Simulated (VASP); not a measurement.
Runs of VASP 6.6.1 on TiAl. The structure is that of space group P-6m2 (No. 187), or close to it. The cells are those of the table. 

```csv
cell,gap on the mesh (eV),pressure (GPa)
"a = 2.778, b = 2.778, c = 4.985 Å, angles 90.0, 90.0, 120.0°, 2 atoms",none,-1.1
"a = 2.948, b = 2.948, c = 4.425 Å, angles 90.0, 90.0, 120.0°, 2 atoms",none,0.4
"a = 3.027, b = 3.027, c = 4.198 Å, angles 90.0, 90.0, 120.0°, 2 atoms",none,(a)
"a = 2.698, b = 2.698, c = 5.283 Å, angles 90.0, 90.0, 120.0°, 2 atoms",none,0.9
```

Alike in all rows: task single point; level r2SCAN; potentials or basis VASP PAW PBE potentials, release 64 (Ti_sv, Al); no spin polarisation; k mesh 24 × 24 × 12; cutoff (eV) 520; smearing gaussian 0.15 eV.

Task: Estimate the missing entries.

Result: (a) 2.3.

Caveats: the PAW data sets were made with another functional, which shifts forces and pressure a little; the stress differs along the axes, from -13 to 5 GPa (at least some runs); the stress differs along the axes, from -3 to 7 GPa (at least some runs); the stress differs along the axes, from -4 to 15 GPa (at least some runs); the stress differs along the axes, from -23 to 13 GPa (at least some runs).

A gap of «none» marks levels without a gap at the run's occupations.

Run times: 4 timed runs behind this (r2SCAN single point; inputs of 2 atoms) took 10 to 14 min of wall time each, on one MPI rank of Intel Xeon 8259CL. Launch command: `mpirun -np 1 vasp_std > vasp.out`. The hosts were shared with other jobs, which can slow a run.
